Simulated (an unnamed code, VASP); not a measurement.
# Zr3SiO8: VASP beside the unnamed code

```
CELL_PARAMETERS angstrom
3.54109 3.54109 0.00000
-3.54109 3.54109 0.00000
0.00000 0.00000 5.00816
ATOMIC_POSITIONS crystal
Si 0.00000 0.50000 0.50000
Zr 0.50000 0.00000 0.50000
Zr 0.00000 0.00000 0.00000
Zr 0.50000 0.50000 0.00000
O 0.19372 0.30628 0.69370
O 0.80628 0.69372 0.69370
O 0.30405 0.80405 0.80405
O 0.69595 0.19595 0.80405
O 0.19372 0.69372 0.30630
O 0.80628 0.30628 0.30630
O 0.30405 0.19595 0.19595
O 0.69595 0.80405 0.19595
```

Alike in both runs: functional PBEsol; k mesh 6 × 6 × 6; occupations gaussian, width 0.02 eV; no spin polarisation.

The unnamed code relaxed the structure, and its values are those at the end. VASP's run is a single point on that final structure, the one shown.

|  | VASP | unnamed code |
| --- | --- | --- |
| version | VASP 6.6.1 | unnamed code |
| potentials or method | VASP PAW PBE potentials, release 64 (Si, Zr_sv, O) | scalar-relativistic, plane waves, PAW |
| plane-wave cutoff (eV) | 600 | 420 |
| valence electrons in the cell | 88 | 88 |

```tsv
	VASP	unnamed code	unnamed code less VASP
gap on the k mesh at the Fermi level (eV)	3.94	3.94	+0.008
least direct gap on the mesh (eV)	3.98	3.99	+0.008
pressure (GPa)	0.4	0.0	-0.36
rms of the force components (eV/Å)	0.023	0.000	-0.0228
```

VASP's potentials were made for PBE, not for PBEsol, and the unnamed code warns of the same on its side.

Run times:

- unnamed code: 10 s of wall time on 8 threads of an Intel Xeon 6975P-C (Granite Rapids), started by `dft run input.yaml --threads 8 --pin off --max-ram 20480MiB --backend cpu --events-out ev --progress --plain --runs-dir out`.

Each run was timed once on a host shared with other jobs, which can slow it. The unnamed code's time covers its whole relaxation, of 6 steps. The unnamed code was a development build. These times show the scale of the cost.
